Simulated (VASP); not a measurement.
# ZrH3 (Pm-3m) in VASP: a series of runs

Runs on ZrH3. Level: LDA. Tasks: relaxation of cell and atoms, single point.

Everything below comes from runs of VASP 6.6.1. Logs are shortened: lines on timing, memory, paths and dates and some standing lists are left out, and cuts for length are marked.

## Step 1: The cell of the first run

It takes space group Pm-3m (No. 221, cubic). Conventional cell: a = 3.410 Å, b = 3.410 Å, c = 3.410 Å, α = 90.00°, β = 90.00°, γ = 90.00°. Within 2.3 Å of Zr (site symmetry m-3m) lie 6 H at 1.71 Å. H (site symmetry 4/mmm) has 2 Zr at 1.71 Å within 2.3 Å.

## Step 2: Relaxation of cell and atoms, LDA

Contents of INCAR:

```
ALGO = Normal
EDIFF = 1E-7
EDIFFG = -0.03
ENCUT = 500
GGA = CA
GGA_COMPAT = F
IBRION = 2
ISIF = 3
ISMEAR = -1
LASPH = T
LCHARG = F
LREAL = F
LWAVE = F
NELM = 120
NELMIN = 4
NSW = 80
PREC = Accurate
SIGMA = 0.05
```

Contents of KPOINTS:

```
k-points
0
Gamma
  13 13 13
```

Contents of POSCAR:

```
ZrH3
1.0
    3.4100000000      0.0000000000      0.0000000000
    0.0000000000      3.4100000000      0.0000000000
    0.0000000000      0.0000000000      3.4100000000
Zr H
1 3
Direct
    0.0000000000      0.0000000000      0.0000000000
    0.5000000000      0.0000000000      0.0000000000
    0.0000000000      0.0000000000      0.5000000000
    0.0000000000      0.5000000000      0.0000000000
```

Potentials or basis: VASP PAW LDA potentials, release 64 (Zr_sv, H).

Run with:

```bash
$ cat potpaw_LDA.64/Zr_sv/POTCAR potpaw_LDA.64/H/POTCAR > POTCAR
$ mpirun -np 1 vasp_std > vasp.out
```

OUTCAR:

```text
EDIFF = 1E-7
   EDIFFG = -0.03
   ENCUT = 500
   GGA = CA
   IBRION = 2
   ISIF = 3
   ISMEAR = -1
   LASPH = T
   LREAL = F
   NELM = 120
   NELMIN = 4
   NSW = 80
   PREC = Accurate

 ion  position               nearest neighbor table
   1  0.000  0.000  0.000-   2 1.71   3 1.71   4 1.71   3 1.71   4 1.71   2 1.71
   2  0.500  0.000  0.000-   1 1.71   1 1.71
   3  0.000  0.000  0.500-   1 1.71   1 1.71
   4  0.000  0.500  0.000-   1 1.71   1 1.71

  LATTYP: Found a simple cubic cell.
 ALAT       =     3.4100000000

  Lattice vectors:

 A1 = (   3.4100000000,   0.0000000000,   0.0000000000)
 A2 = (   0.0000000000,   3.4100000000,   0.0000000000)
 A3 = (   0.0000000000,   0.0000000000,   3.4100000000)

Analysis of symmetry for initial positions (statically):
=====================================================================
 Subroutine PRICEL returns:
 Original cell was already a primitive cell.

 Routine SETGRP: Setting up the symmetry group for a
 simple cubic supercell.

 Subroutine GETGRP returns: Found 48 space group operations
 (whereof 48 operations were pure point group operations)
 out of a pool of 48 trial point group operations.

The static configuration has the point symmetry O_h .

Analysis of symmetry for dynamics (positions and initial velocities):
=====================================================================
 Subroutine PRICEL returns:
 Original cell was already a primitive cell.

 Routine SETGRP: Setting up the symmetry group for a
 simple cubic supercell.

 Subroutine GETGRP returns: Found 48 space group operations
 (whereof 48 operations were pure point group operations)
 out of a pool of 48 trial point group operations.

The dynamic configuration has the point symmetry O_h .

 Subroutine INISYM returns: Found 48 space group operations
 (whereof 48 operations are pure point group operations),
 and found     1 'primitive' translations

----------------------------------------------------------------------------------------

                                     Primitive cell

  volume of cell :      39.6518

  direct lattice vectors                    reciprocal lattice vectors
     3.410000000  0.000000000  0.000000000     0.293255132  0.000000000  0.000000000
     0.000000000  3.410000000  0.000000000     0.000000000  0.293255132  0.000000000
     0.000000000  0.000000000  3.410000000     0.000000000  0.000000000  0.293255132

  length of vectors
     3.410000000  3.410000000  3.410000000     0.293255132  0.293255132  0.293255132

  position of ions in fractional coordinates (direct lattice)
     0.000000000  0.000000000  0.000000000
     0.500000000  0.000000000  0.000000000
     0.000000000  0.000000000  0.500000000
     0.000000000  0.500000000  0.000000000

[... 71 lines left out ...]
   ICHARG =      2    charge: 1-file 2-atom 10-const
   ISPIN  =      1    spin polarized calculation?
   LNONCOLLINEAR =      F non collinear calculations
   LSORBIT =      F    spin-orbit coupling
   LASPH  =      T    aspherical Exc in radial PAW
   ENCUT  =  500.0 eV  36.75 Ry    6.06 a.u.   6.22  6.22  6.22*2*pi/ulx,y,z
   NELM   =    120;   NELMIN=  4; NELMDL= -5     # of ELM steps
   EDIFF  = 0.1E-06   stopping-criterion for ELM
   LREAL  =      F    real-space projection
   EDIFFG = -.3E-01   stopping-criterion for IOM
   NSW    =     80    number of steps for IOM
   IBRION =      2    ionic relax: 0-MD 1-quasi-New 2-CG
   NFREE  =      1    steps in history (QN), initial steepest desc. (CG)
   ISIF   =      3    stress and relaxation
   ISYM   =      2    0-nonsym 1-usesym 2-fastsym
   POTIM  = 0.5000    time-step for ionic-motion
   TEBEG  =    0.0;   TEEND  =   0.0 temperature during run
   PSTRESS=    0.0 pullay stress
   NELECT =      15.0000    total number of electrons
   NUPDOWN=      -1.0000    fix difference up-down
   EMIN   =  10.00;   EMAX   =-10.00  energy-range for DOS
   EFERMI =   0.00;   METHOD = LEGACY
   ISMEAR =    -1;   SIGMA  =   0.05  broadening in eV -4-tet -1-fermi 0-gaus
   EFERMI_NEDOS =   21; number of points for ismear=-14 and -15
   IALGO  =     38    algorithm
   IMIX   =      4    mixing-type and parameters
     AMIX     =   0.40;   BMIX     =  1.00
     AMIX_MAG =   1.60;   BMIX_MAG =  1.00
  volume/ion in A,a.u.               =       9.91        66.90
  Fermi-wavevector in a.u.,A,eV,Ry     =   1.183998  2.237431 19.073336  1.401851
  Thomas-Fermi vector in A             =   2.320221
   LORBIT       =      0    0 simple, 1 ext, 2 COOP (PROOUT), +10 PAW based schemes
   GGA     = CA    functional components
   LHFCALC =     F    Hartree Fock is set to
   AEXX    =    0.0000 exact exchange contribution
   IVDW    =     0    specifies the selected vdW correction
   LEPSILON=     F    determine dielectric tensor
   LRPA    =     F    only Hartree local field effects (RPA)
 conjugate gradient relaxation of ions
 non-spin polarized calculation
  energy-cutoff  :      500.00
  volume of cell :       39.65
 maximum number of plane-waves:      1021
 NGX is ok and might be reduce to    28

--------------------------------------- Ionic step        1  -------------------------------------------

 number of electron      15.0000000 magnetization

 Free energy of the ion-electron system (eV)
  ---------------------------------------------------
  ext. energy  EPLUGINS =         0.00000000
  ---------------------------------------------------
  free energy    TOTEN  =       -17.55150163 eV

  energy without entropy =      -17.54289691  energy(sigma->0) =      -17.54719927

 E-fermi :   4.1816     XC(G=0):  -9.7608

 val. band max:        4.1647442081   @ k =   0.4615   0.3077   0.3077
 cond. band min:       4.1915257981   @ k =   0.3846   0.3077   0.3077
 fundamental gap:      0.0267815900
 Fermi energy:         4.1816269239

 k-point     1 :       0.0000    0.0000    0.0000
  band No.  band energies     occupation
      1     -44.1672      2.00000
      2     -22.2993      2.00000
      3     -22.2993      2.00000
      4     -22.2993      2.00000
      5      -3.3922      2.00000
      6      -1.9812      2.00000
      7      -1.9812      2.00000
      8       7.6333      0.00000
      9       7.6333      0.00000
     10       7.6333      0.00000
     11      12.8244      0.00000
[... 397 lines left out ...]
--------------------------------------- Ionic step        3  -------------------------------------------

 number of electron      14.9999994 magnetization

 Free energy of the ion-electron system (eV)
  ---------------------------------------------------
  ext. energy  EPLUGINS =         0.00000000
  ---------------------------------------------------
  free energy    TOTEN  =       -19.02471984 eV

  energy without entropy =      -19.01179526  energy(sigma->0) =      -19.01825755

 E-fermi :   2.0741     XC(G=0):  -8.4556

 val. band max:        2.0586681897   @ k =   0.4615   0.3846   0.3077
 cond. band min:       2.0919266001   @ k =   0.3077   0.3077   0.0000
 fundamental gap:      0.0332584104
 Fermi energy:         2.0740746671

 k-point     1 :       0.0000    0.0000    0.0000
  band No.  band energies     occupation
      1     -47.3475      2.00000
      2     -25.4527      2.00000
      3     -25.4527      2.00000
      4     -25.4527      2.00000
      5      -4.6317      2.00000
      6      -2.9483      2.00000
      7      -2.9483      2.00000
      8       4.1213      0.00000
      9       4.1213      0.00000
     10       4.1213      0.00000
     11       8.9037      0.00000
[... 353 lines left out ...]
  FREE ENERGIE OF THE ION-ELECTRON SYSTEM (eV)
  ---------------------------------------------------
  free  energy   TOTEN  =       -19.0247198445 eV

  energy  without entropy=      -19.0117952581  energy(sigma->0) =      -19.01825755

 reached required accuracy - stopping structural energy minimisation
```

It took 81 s on 1 thread of Intel Xeon 8481C, shared host; peak memory 0.17 GiB.

What came out:

```yaml
Free_energy: -19.0247 eV
Relaxed_volume: 13.91 Å³/atom
Relaxed_cell: a = 3.818 Å, b = 3.818 Å, c = 3.818 Å, α = 90.00°, β = 90.00°, γ = 90.00°
Space_group_after_relaxing_to_0.1_Å: Pm-3m (No. 221)
Energy_gained_by_relaxing: 368.3 meV/atom
Ionic_steps: 3
Pressure_after_relaxing: -0.2 GPa
Band_gap_on_the_k_mesh: zero (an odd number of electrons rules out a gap without spin polarisation)
```

Step by step:
| step | energy change (eV) | largest force (eV/Å) | pressure (GPa) | volume (Å³) |
| --- | --- | --- | --- | --- |
| 1 | 0.0000 | 0.0000 | 38.34 | 39.65 |
| 2 | -1.4718 | 0.0000 | 0.74 | 54.88 |
| 3 | -1.4732 | 0.0000 | -0.16 | 55.66 |

Final structure:
```
CELL_PARAMETERS angstrom
3.81804 0.00000 0.00000
0.00000 3.81804 0.00000
0.00000 0.00000 3.81804
ATOMIC_POSITIONS crystal
Zr 0.00000 0.00000 0.00000
H 0.50000 0.00000 0.00000
H 0.00000 0.00000 0.50000
H 0.00000 0.50000 0.00000
```

Caveat: the volume moved by over 15 % at a fixed basis, so the end points are rough; an odd number of electrons without spin polarisation forces a metal; a magnetic or distorted state may lie lower.

## Step 3: Single point, LDA

This run uses another cell than the first one, of 10.42 Å³/atom.

Contents of INCAR:

```
ALGO = Normal ; EDIFF = 1E-6
ENCUT = 500 ; GGA = CA
GGA_COMPAT = F ; ISIF = 2
ISMEAR = -1 ; LASPH = T
LCHARG = T ; LELF = T
LREAL = F ; LVHAR = T
LWAVE = F ; NBANDS = 16
NELM = 120 ; PREC = Accurate
SIGMA = 0.05
```

KPOINTS is that of step 2.

Contents of POSCAR:

```
ZrH3
1.0
    3.4674203164      0.0000000000      0.0000000000
    0.0000000000      3.4674203164      0.0000000000
    0.0000000000      0.0000000000      3.4674203164
Zr H
1 3
Direct
    0.0000000000      0.0000000000      0.0000000000
    0.5000000000      0.0000000000      0.0000000000
    0.0000000000      0.0000000000      0.5000000000
    0.0000000000      0.5000000000      0.0000000000
```

Potentials or basis: VASP PAW LDA potentials, release 64 (Zr_sv, H).

Run with:

```bash
$ cat potpaw_LDA.64/Zr_sv/POTCAR potpaw_LDA.64/H/POTCAR > POTCAR
$ mpirun -np 1 vasp_std > vasp.out
```

Run time: 70 s. Hardware: 1 thread of Intel Xeon 8481C, shared host; peak memory 0.17 GiB.

Results (log left out):

```
Free energy            : -17.9873 eV
Pressure               : 30.0 GPa
Band gap on the k mesh : zero (an odd number of electrons rules out a gap without spin polarisation)
```

Levels at points of the mesh, in eV from the Fermi level:
```csv
k point,band 3,band 4,band 5,band 6,band 7,band 8,band 9,band 10,band 11,band 12
"(0.00, 0.00, 0.00)",-26.64,-26.64,-7.45,-5.97,-5.97,3.22,3.22,3.22,8.35,8.35
```

Caveat: the cell stands under pressure; an odd number of electrons without spin polarisation forces a metal; a magnetic or distorted state may lie lower.

The gap in the log of VASP goes by the Fermi energy; the results here count the filled bands.